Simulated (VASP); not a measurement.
# Ti2Ag (I4/mmm) in VASP: a series of runs

Ti2Ag is run at these levels: LDA; tasks: single point.

Program: VASP 6.6.1. These are calculated values, not measurements. Logs are shortened: lines on timing, memory, paths and dates and some standing lists are left out, and cuts for length are marked.

## (1) The cell of the first run

The structure is tetragonal, space group I4/mmm (No. 139). The conventional cell has a = 2.846 Å, b = 2.846 Å, c = 11.857 Å, α = 90.00°, β = 90.00°, γ = 90.00°. Ti (site symmetry 4mm) has 8 Ti at 2.74 to 2.85 Å and 4 Ag at 2.86 Å within 3.6 Å. Within 3.7 Å of Ag (site symmetry 4/mmm) lie 4 Ag at 2.85 Å and 8 Ti at 2.86 Å.

## (2) Single point, LDA

INCAR reads:

```
SYSTEM = Ti2Ag
  ALGO = Normal
  EDIFF = 1E-6
  ENCUT = 520
  GGA = CA
  ISIF = 2
  ISMEAR = -1
  LASPH = .True.
  LCHARG = .False.
  LREAL = .False.
  LWAVE = .False.
  NBANDS = 24
  NELM = 100
  PREC = Accurate
  SIGMA = 0.05
```

KPOINTS reads:

```
k-points
0
Gamma
  17 17 17
  0 0 0
```

POSCAR reads:

```
Ti2Ag
1.0
   -1.4228987748      1.4228987748      5.9285455163
    1.4228987748     -1.4228987748      5.9285455163
    1.4228987748      1.4228987748     -5.9285455163
Ti Ag
2 1
Direct
    0.3284867562      0.3284867562      0.0000000000
    0.6715132438      0.6715132438      0.0000000000
    0.0000000000      0.0000000000      0.0000000000
```

Potentials or basis: VASP PAW LDA potentials, release 64 (Ti_sv, Ag).

Run with:

```
> cat potpaw_LDA.64/Ti_sv/POTCAR potpaw_LDA.64/Ag/POTCAR > POTCAR
> mpirun -np 1 vasp_std > vasp.out
```

OUTCAR:

```text
SYSTEM = Ti2Ag
   EDIFF = 1E-6
   ENCUT = 520
   GGA = CA
   ISIF = 2
   ISMEAR = -1
   LASPH = .True.
   LREAL = .False.
   NELM = 100
   PREC = Accurate

 ion  position               nearest neighbor table
   1  0.328  0.328  0.000-   2 2.74   2 2.74   2 2.74   2 2.74   3 2.86   3 2.86   3 2.86   3 2.86

   2  0.672  0.672  0.000-   1 2.74   1 2.74   1 2.74   1 2.74   3 2.86   3 2.86   3 2.86   3 2.86

   3  0.000  0.000  0.000-   2 2.86   2 2.86   2 2.86   1 2.86   2 2.86   1 2.86   1 2.86   1 2.86

  LATTYP: Found a body centered tetragonal cell.
 ALAT       =     2.8457975496
 C/A-ratio  =     4.1665265452

  Lattice vectors:

 A1 = (  -1.4228987748,   1.4228987748,   5.9285455163)
 A2 = (   1.4228987748,  -1.4228987748,   5.9285455163)
 A3 = (   1.4228987748,   1.4228987748,  -5.9285455163)

Analysis of symmetry for initial positions (statically):
=====================================================================
 Subroutine PRICEL returns:
 Original cell was already a primitive cell.

 Routine SETGRP: Setting up the symmetry group for a
 body centered tetragonal supercell.

 Subroutine GETGRP returns: Found 16 space group operations
 (whereof 16 operations were pure point group operations)
 out of a pool of 16 trial point group operations.

The static configuration has the point symmetry D_4h.

Analysis of symmetry for dynamics (positions and initial velocities):
=====================================================================
 Subroutine PRICEL returns:
 Original cell was already a primitive cell.

 Routine SETGRP: Setting up the symmetry group for a
 body centered tetragonal supercell.

 Subroutine GETGRP returns: Found 16 space group operations
 (whereof 16 operations were pure point group operations)
 out of a pool of 16 trial point group operations.

The dynamic configuration has the point symmetry D_4h.

 Subroutine INISYM returns: Found 16 space group operations
 (whereof 16 operations are pure point group operations),
 and found     1 'primitive' translations

----------------------------------------------------------------------------------------

                                     Primitive cell

  volume of cell :      48.0127

  direct lattice vectors                    reciprocal lattice vectors
    -1.422898775  1.422898775  5.928545516     0.000000000  0.351395341  0.084337718
     1.422898775 -1.422898775  5.928545516     0.351395341  0.000000000  0.084337718
     1.422898775  1.422898775 -5.928545516     0.351395341  0.351395341  0.000000000

  length of vectors
     6.260745466  6.260745466  6.260745466     0.361374510  0.361374510  0.496948057

  position of ions in fractional coordinates (direct lattice)
     0.328486756  0.328486756  0.000000000
     0.671513244  0.671513244  0.000000000
     0.000000000  0.000000000  0.000000000

  ion indices of the primitive-cell ions
   primitive index   ion index
                 1           1
                 2           2
                 3           3

----------------------------------------------------------------------------------------

 KPOINTS: k-points

Automatic generation of k-mesh.
 Grid dimensions read from file:
 generate k-points for:   17   17   17

 Generating k-lattice:

  Cartesian coordinates                     Fractional coordinates (reciprocal lattice)
     0.000000000  0.020670314  0.004961042     0.058823529  0.000000000  0.000000000
     0.020670314  0.000000000  0.004961042     0.000000000  0.058823529  0.000000000
     0.020670314  0.020670314  0.000000000     0.000000000  0.000000000  0.058823529

  Length of vectors
     0.021257324  0.021257324  0.029232239

  Shift w.r.t. Gamma in fractional coordinates (k-lattice)
     0.000000000  0.000000000  0.000000000

 Subroutine IBZKPT returns following result:
 ===========================================

 Found    405 irreducible k-points:

 Following reciprocal coordinates:
            Coordinates               Weight
  0.000000  0.000000  0.000000      1.000000
  0.058824 -0.000000  0.000000      8.000000
  0.117647  0.000000  0.000000      8.000000
  0.176471  0.000000  0.000000      8.000000
  0.235294  0.000000  0.000000      8.000000
  0.294118  0.000000 -0.000000      8.000000
[... 16 lines left out ...]
 -0.176471  0.058824  0.000000     16.000000
 -0.117647  0.058824  0.000000     16.000000
 [... further k-points ...]
   k-points           NKPTS =    405   k-points in BZ     NKDIM =    405   number of bands    NBANDS=     24
   number of dos      NEDOS =    301   number of ions     NIONS =      3
   total plane-waves  NPLWV = 110592
   dimension x,y,z NGX =    48 NGY =   48 NGZ =   48
   dimension x,y,z NGXF=    96 NGYF=   96 NGZF=   96
   ions per type =               2   1
   NGX,Y,Z   is equivalent  to a cutoff of  12.75, 12.75, 12.75 a.u.
   NGXF,Y,Z  is equivalent  to a cutoff of  25.49, 25.49, 25.49 a.u.
 SYSTEM =  Ti2Ag
   PREC   = accura    normal or accurate (medium, high low for compatibility)
   ISTART =      0    job   : 0-new  1-cont  2-samecut
   ICHARG =      2    charge: 1-file 2-atom 10-const
   ISPIN  =      1    spin polarized calculation?
   LNONCOLLINEAR =      F non collinear calculations
   LSORBIT =      F    spin-orbit coupling
   LASPH  =      T    aspherical Exc in radial PAW
   ENCUT  =  520.0 eV  38.22 Ry    6.18 a.u.  11.64 11.64 11.64*2*pi/ulx,y,z
   NELM   =    100;   NELMIN=  2; NELMDL= -5     # of ELM steps
   EDIFF  = 0.1E-05   stopping-criterion for ELM
   LREAL  =      F    real-space projection
[... 7 lines left out ...]
   TEBEG  =    0.0;   TEEND  =   0.0 temperature during run
   PSTRESS=    0.0 pullay stress
   NELECT =      35.0000    total number of electrons
   NUPDOWN=      -1.0000    fix difference up-down
   EMIN   =  10.00;   EMAX   =-10.00  energy-range for DOS
   EFERMI =   0.00;   METHOD = LEGACY
   ISMEAR =    -1;   SIGMA  =   0.05  broadening in eV -4-tet -1-fermi 0-gaus
   EFERMI_NEDOS =   21; number of points for ismear=-14 and -15
   IALGO  =     38    algorithm
   IMIX   =      4    mixing-type and parameters
     AMIX     =   0.40;   BMIX     =  1.00
     AMIX_MAG =   1.60;   BMIX_MAG =  1.00
  volume/ion in A,a.u.               =      16.00       108.00
  Fermi-wavevector in a.u.,A,eV,Ry     =   1.473371  2.784268 29.535829  2.170822
  Thomas-Fermi vector in A             =   2.588272
   LORBIT       =      0    0 simple, 1 ext, 2 COOP (PROOUT), +10 PAW based schemes
   GGA     = CA    functional components
   LHFCALC =     F    Hartree Fock is set to
   AEXX    =    0.0000 exact exchange contribution
   IVDW    =     0    specifies the selected vdW correction
   LEPSILON=     F    determine dielectric tensor
   LRPA    =     F    only Hartree local field effects (RPA)
 non-spin polarized calculation
  energy-cutoff  :      520.00
  volume of cell :       48.01
 maximum number of plane-waves:      1310
   NGX = 23   NGY = 23   NGZ = 23

 number of electron      34.9999999 magnetization

 Free energy of the ion-electron system (eV)
  ---------------------------------------------------
  ext. energy  EPLUGINS =         0.00000000
  ---------------------------------------------------
  free energy    TOTEN  =       -21.15073799 eV

  energy without entropy =      -21.13070949  energy(sigma->0) =      -21.14072374

 E-fermi :   9.1744     XC(G=0): -12.4453

 val. band max:        9.1699559905   @ k =  -0.2353   0.2941   0.1765
 cond. band min:       9.1778069679   @ k =  -0.4706   0.4706   0.0000
 fundamental gap:      0.0078509774
 Fermi energy:         9.1744093799

 k-point     1 :       0.0000    0.0000    0.0000
  band No.  band energies     occupation
      1     -46.9742      2.00000
      2     -46.8085      2.00000
      3     -23.7815      2.00000
      4     -23.4062      2.00000
      5     -23.4062      2.00000
      6     -23.2940      2.00000
[... 16 lines left out ...]
     23      11.7419      0.00000
     24      11.9769      0.00000

 k-point     2 :       0.0588   -0.0000    0.0000
  band No.  band energies     occupation
      1     -46.9709      2.00000
      2     -46.8080      2.00000
      3     -23.7788      2.00000
      4     -23.4342      2.00000
      5     -23.4030      2.00000
      6     -23.2821      2.00000
[... 16 lines left out ...]
     23      11.5742      0.00000
     24      12.1164      0.00000

 k-point     3 :       0.1176    0.0000    0.0000
  band No.  band energies     occupation
      1     -46.9614      2.00000
      2     -46.8067      2.00000
      3     -23.7720      2.00000
      4     -23.4978      2.00000
      5     -23.3935      2.00000
      6     -23.2647      2.00000
[... 16 lines left out ...]
     23      11.3136      0.00000
     24      12.2880      0.00000

 k-point     4 :       0.1765    0.0000    0.0000
  band No.  band energies     occupation
      1     -46.9465      2.00000
      2     -46.8053      2.00000
      3     -23.7655      2.00000
      4     -23.5779      2.00000
      5     -23.3784      2.00000
      6     -23.2936      2.00000
[... 16 lines left out ...]
     23      11.4436      0.00000
     24      12.3047      0.00000

 k-point     5 :       0.2353    0.0000    0.0000
  band No.  band energies     occupation
      1     -46.9274      2.00000
      2     -46.8045      2.00000
      3     -23.7669      2.00000
      4     -23.6637      2.00000
      5     -23.3589      2.00000
      6     -23.3492      2.00000
[... 16 lines left out ...]
     23      11.7983      0.00000
     24      12.1992      0.00000

 k-point     6 :       0.2941    0.0000   -0.0000
  band No.  band energies     occupation
      1     -46.9059      2.00000
      2     -46.8056      2.00000
      3     -23.7847      2.00000
      4     -23.7456      2.00000
      5     -23.3866      2.00000
      6     -23.3363      2.00000
[... 16 lines left out ...]
     23      12.0849      0.00000
     24      12.1197      0.00000
[... 379 lines left out ...]
 k-point    21 :      -0.2941    0.0588    0.0000
  band No.  band energies     occupation
      1     -46.9032      2.00000
      2     -46.8045      2.00000
      3     -23.7815      2.00000
      4     -23.7410      2.00000
      5     -23.3885      2.00000
      6     -23.3629      2.00000
[... 16 lines left out ...]
     23      11.8294      0.00000
     24      12.3795      0.00000

 k-point    22 :      -0.2353    0.0588    0.0000
  band No.  band energies     occupation
      1     -46.9246      2.00000
      2     -46.8037      2.00000
      3     -23.7640      2.00000
      4     -23.6593      2.00000
      5     -23.3846      2.00000
      6     -23.3509      2.00000
[... 16 lines left out ...]
     23      11.6742      0.00000
     24      12.3393      0.00000

 k-point    23 :      -0.1765    0.0588    0.0000
  band No.  band energies     occupation
      1     -46.9434      2.00000
      2     -46.8046      2.00000
      3     -23.7629      2.00000
      4     -23.5739      2.00000
      5     -23.4038      2.00000
      6     -23.2953      2.00000
[... 16 lines left out ...]
     23      11.4286      0.00000
     24      12.2444      0.00000

 k-point    24 :      -0.1176    0.0588    0.0000
  band No.  band energies     occupation
      1     -46.9582      2.00000
      2     -46.8061      2.00000
      3     -23.7695      2.00000
      4     -23.4950      2.00000
      5     -23.4184      2.00000
      6     -23.2550      2.00000
[... 16 lines left out ...]
     23      11.3577      0.00000
     24      12.0797      0.00000

 [... further k-points ...]

------------------------ aborting loop because EDIFF is reached ----------------------------------------

  FORCE on cell =-STRESS in cart. coord.  units (eV):
  Direction    XX          YY          ZZ          XY          YZ          ZX
  --------------------------------------------------------------------------------------
  -------------------------------------------------------------------------------------
  Total        0.0029999      0.0029999      0.0466575      0.0000000      0.0000000      0.0000000
  in kB        0.1001054      0.1001054      1.5569530      0.0000000      0.0000000      0.0000000
  external PRESSURE =       0.5857213 kB  Pullay stress =       0.0000000 kB

 VOLUME and BASIS-vectors are now :
 -----------------------------------------------------------------------------
  energy-cutoff  :      520.00
  volume of cell :       48.01
      direct lattice vectors                 reciprocal lattice vectors
    -1.422898775  1.422898775  5.928545516     0.000000000  0.351395341  0.084337718
     1.422898775 -1.422898775  5.928545516     0.351395341  0.000000000  0.084337718
     1.422898775  1.422898775 -5.928545516     0.351395341  0.351395341  0.000000000

 POSITION                                       TOTAL-FORCE (eV/Angst)
 -----------------------------------------------------------------------------------
      0.00000      0.00000      3.89490        -0.000000     -0.000000     -0.016194
      0.00000      0.00000      7.96219         0.000000      0.000000      0.016194
      0.00000      0.00000      0.00000         0.000000      0.000000      0.000000
 -----------------------------------------------------------------------------------
    total drift:                               -0.000000      0.000000     -0.000000

  FREE ENERGIE OF THE ION-ELECTRON SYSTEM (eV)
  ---------------------------------------------------
  free  energy   TOTEN  =       -21.1507379867 eV

  energy  without entropy=      -21.1307094916  energy(sigma->0) =      -21.14072374
```

It took 39 min on 1 thread of Oxide Virtual Turin-like, shared host; peak memory 0.57 GiB.

What came out:

- Free energy: -21.1507 eV
- Pressure: 0.1 GPa
- Largest force: 0.016 eV/Å
- Band gap on the k mesh: zero (an odd number of electrons rules out a gap without spin polarisation)

Forces on the atoms (eV/Å):
```
Ti   0.000  0.000 -0.016
Ti   0.000  0.000  0.016
Ag   0.000  0.000  0.000
```

## (3) Single point, LDA

INCAR reads:

```
PREC = Accurate ; ENCUT = 520
EDIFF = 1E-7 ; ISMEAR = -1
SIGMA = 0.05 ; LREAL = False
LASPH = True ; NELM = 80
ALGO = Normal ; ISIF = 2
LWAVE = False ; LCHARG = False
GGA = CA ; NBANDS = 24
```

KPOINTS reads:

```
Automatic mesh
0
Gamma
  17 17 17
```

POSCAR is that of step 2.

Potentials or basis: VASP PAW LDA potentials, release 64 (Ti_sv, Ag).

Run with:

```
> cat potpaw_LDA.64/Ti_sv/POTCAR potpaw_LDA.64/Ag/POTCAR > POTCAR
> mpirun -np 1 vasp_std > vasp.out
```

It took 38 min on 1 thread of Oxide Virtual Turin-like, shared host; peak memory 0.57 GiB.

It converged, with:

* Free energy: -21.1507 eV
* Pressure: 0.1 GPa
* Largest force: 0.016 eV/Å
* Band gap on the k mesh: zero (an odd number of electrons rules out a gap without spin polarisation)

Forces in eV/Å, atoms in the order of the input:
```
Ti   0.000  0.000 -0.016
Ti   0.000  0.000  0.016
Ag   0.000  0.000  0.000
```

Stress tensor (GPa, compression positive):
```
0.01 0.00 0.00
0.00 0.01 0.00
0.00 0.00 0.15
```

Levels at points of the mesh, in eV from the Fermi level:
```tsv
k point	band 14	band 15	band 16	band 17	band 18	band 19	band 20	band 21
(0.00, 0.00, 0.00)	-4.07	-3.33	-1.71	-1.58	0.20	0.52	1.38	1.38
```
